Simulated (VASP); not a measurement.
Input of a VASP 6.6.1 run:

The input INCAR:

```
PREC     = Accurate       # precision mode
ENCUT    = 520            # plane-wave cutoff, eV
EDIFF    = 1E-6           # SCF threshold, eV
ISMEAR   = 0              # smearing method
SIGMA    = 0.02           # smearing width, eV
LREAL    = False          # projectors in reciprocal space
LASPH    = True           # aspherical terms in the spheres
NELM     = 80             # most SCF steps
ALGO     = Normal         # electronic algorithm
ISIF     = 2              # what is computed and relaxed
LWAVE    = False          # write WAVECAR
LCHARG   = False          # write CHGCAR
GGA      = PE             # functional
NBANDS   = 26             # bands
```

Contents of KPOINTS:

```
Automatic mesh
0
Gamma
  12 12 4
```

File POSCAR:

```
Al2GaSb3
1.0
    4.3996576291      0.0000000000      0.0000000000
   -2.1998288146      3.8102152748      0.0000000000
    0.0000000000      0.0000000000     10.7746777000
Al Ga Sb
2 1 3
Direct
    0.0000000000      0.0000000000      0.2498730000
    0.6666666667      0.3333333333      0.5838520000
    0.3333333333      0.6666666667      0.9164620000
    0.0000000000      0.0000000000      0.9997540000
    0.6666666667      0.3333333333      0.3333150000
    0.3333333333      0.6666666667      0.6667430000
```

Potentials or basis: VASP PAW PBE potentials, release 64 (Al, Ga_d, Sb).

Run with:

```console
$ cat potpaw_PBE.64/Al/POTCAR potpaw_PBE.64/Ga_d/POTCAR potpaw_PBE.64/Sb/POTCAR > POTCAR
$ mpirun -np 1 vasp_std > vasp.out
```

(1) Estimate the largest force.

(2) What does it give for the pressure?

(3) What does it give for the band gap on the k mesh?

Answers

(1) 0.009 eV/Å.

(2) 0.1 GPa.

(3) 0.39 eV.

Caveat: semilocal functionals underestimate gaps, and a narrow one can read as zero; spin-orbit coupling is left out, which moves the levels of the heavy elements.

A run of the PBE single point behind this (6 atoms in its input) took 3.4 min of wall time on one MPI rank of Intel Xeon Platinum 8488C (Sapphire Rapids). The host was shared with other jobs.
